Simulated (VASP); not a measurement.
Input of a VASP 6.6.1 run:

Contents of INCAR:

```
SYSTEM = Be2S3
PREC     = Accurate       ! precision mode
ENCUT    = 600            ! plane-wave cutoff, eV
EDIFF    = 1E-7           ! SCF threshold, eV
ISMEAR   = 0              ! smearing method
SIGMA    = 0.01           ! smearing width, eV
LREAL    = .FALSE.        ! projectors in reciprocal space
LASPH    = .TRUE.         ! aspherical terms in the spheres
NELM     = 120            ! most SCF steps
ALGO     = Normal         ! electronic algorithm
ISIF     = 3              ! what is computed and relaxed
LWAVE    = .FALSE.        ! write WAVECAR
LCHARG   = .FALSE.        ! write CHGCAR
GGA      = PE             ! functional
IBRION   = 2              ! ionic algorithm
NSW      = 80             ! ionic steps
EDIFFG   = -0.001         ! ionic threshold
GGA_COMPAT= .FALSE.      
NELMIN   = 4
```

The input KPOINTS:

```
regular mesh
0
G
  8 8 4
  0 0 0
```

Contents of POSCAR:

```
Be2S3
1.0
    2.3599835372     -2.6053350157      0.0095987567
    2.3599835372      2.6053350157      0.0095987567
   -0.3260823566      0.0000000000      6.5109563055
Be S
2 3
Direct
    0.4976323530      0.9497790337      0.8111087105
    0.0502209663      0.5023676470      0.1888912895
    0.3798996334      0.4348981639      0.6439030531
    0.5651018361      0.6201003666      0.3560969469
    0.0071452112      0.9928547888      0.0000000000
```

Potentials or basis: VASP PAW PBE potentials, release 64 (Be, S).

Launch:

```console
$ cat potpaw_PBE.64/Be/POTCAR potpaw_PBE.64/S/POTCAR > POTCAR
$ mpirun -np 1 vasp_std > vasp.out
```

Question: Estimate the band gap on the k mesh.

Answer: 1.36 eV (least direct gap 2.08 eV).

The path:
```csv
step,energy change (eV),largest force (eV/Å),pressure (GPa),volume (Å³)
1,0.0000,0.1056,-0.11,80.08
2,-0.0002,0.0640,0.13,79.95
3,-0.0004,0.0102,0.03,80.01
4,-0.0004,0.0048,0.01,80.03
5,-0.0005,0.0057,-0.01,80.05
6,-0.0005,0.0028,0.00,80.04
7,-0.0005,0.0039,0.00,80.04
8,-0.0005,0.0038,0.01,80.04
9,-0.0005,0.0075,0.01,80.05
10,-0.0005,0.0066,0.01,80.05
11,-0.0005,0.0037,0.00,80.06
12,-0.0005,0.0029,-0.01,80.08
13,-0.0005,0.0026,-0.01,80.08
14,-0.0005,0.0024,0.00,80.08
15,-0.0005,0.0018,0.00,80.07
16,-0.0005,0.0019,0.01,80.07
17,-0.0005,0.0016,0.01,80.07
18,-0.0005,0.0015,0.00,80.07
19,-0.0005,0.0016,-0.01,80.08
20,-0.0005,0.0009,0.00,80.08
```

A k mesh can miss the band edges.

Run time: the PBE cell relaxation behind this (5 atoms in its input) took 17 min (wall time) on one MPI rank of virtual AMD Turin. The host was shared, so the time is rough.
